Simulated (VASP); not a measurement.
AlN, 2 atoms in the cell. The cell holds a slab with vacuum, 2 atoms: a = 3.233 Å, b = 3.233 Å, c = 28.000 Å, α = 90.00°, β = 90.00°, γ = 120.00°. 

| Quantity | Value |
| --- | --- |
| Program | VASP 6.6.1 |
| Task | single point |
| Functional | PBE |
| Potentials or basis | VASP PAW PBE potentials, release 64 (Al, N) |
| Cutoff | 520 eV |
| k mesh | 9 × 9 × 1 |
| Occupations | gaussian, width 0.02 eV |
| Spin | no spin polarisation |
| Dipole correction | yes |
| Further INCAR settings | ALGO = Normal; EDIFF = 1e-06; NBANDS = 11; NELMDL = -8 |

Potentials or basis: VASP PAW PBE potentials, release 64 (Al, N).

The run is started by

```sh
$ cat potpaw_PBE.64/Al/POTCAR potpaw_PBE.64/N/POTCAR > POTCAR
$ mpirun -np 1 vasp_std > vasp.out
```

Hardware: 1 thread of Intel Xeon 8481C, with other jobs on the host.

Task: How long does it take, and how much memory?

Result: It took 46 s on 1 thread of Intel Xeon 8481C, with other jobs on the host, peak memory 0.34 GiB. Counts: scf iterations 25, k points 12.
